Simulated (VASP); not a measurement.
A run of VASP 6.6.1 is set up as follows.

INCAR

```
SYSTEM = B2P3
PREC = Accurate ; ENCUT = 600
EDIFF = 1E-7 ; ISMEAR = 0
SIGMA = 0.1 ; LREAL = .False.
LASPH = .True. ; NELM = 60
ALGO = Normal ; ISIF = 3
LWAVE = .False. ; LCHARG = .False.
GGA = PE ; IBRION = 2
NSW = 90 ; EDIFFG = -0.04
```

KPOINTS

```
regular mesh
0
Gamma
  6 6 4
  0 0 0
```

Contents of POSCAR:

```
B2P3
1.0
    2.4974610700     -2.8040304000      0.0000000000
    2.4974610700      2.8040304000      0.0000000000
    0.0000000000      0.0000000000      5.2797191700
B P
2 3
Direct
    0.0000000000      0.0000000000      0.2652413400
    0.0000000000      0.0000000000      0.7347586600
    0.1909945800      0.8090054200      0.5000000000
    0.8090054200      0.1909945800      0.5000000000
    0.0000000000      0.0000000000      0.0000000000
```

Potentials or basis: VASP PAW PBE potentials, release 64 (B, P).

The run is started by

```sh
$ cat potpaw_PBE.64/B/POTCAR potpaw_PBE.64/P/POTCAR > POTCAR
$ mpirun -np 1 vasp_std > vasp.out
```

(1) Predict the space group after relaxing (to 0.1 Å).

(2) What does it give for the relaxed cell?

(3) Predict the band gap on the k mesh.

(4) Estimate the relaxed volume.

Results:

(1) Cmmm (No. 65).

(2) a = 3.777 Å, b = 3.777 Å, c = 6.255 Å, α = 90.00°, β = 90.00°, γ = 96.42°.

(3) zero (an odd number of electrons rules out a gap without spin polarisation).

(4) 17.73 Å³/atom.

Caveat: the volume moved by over 15 % at a fixed basis, so the end points are rough; an odd number of electrons without spin polarisation forces a metal; a magnetic or distorted state may lie lower.

Cost: the PBE cell relaxation behind this (5 atoms in its input) took 11 min (wall time) on one MPI rank of Intel Xeon Platinum 8375C (Ice Lake). The host was shared with other jobs, which can slow a run.
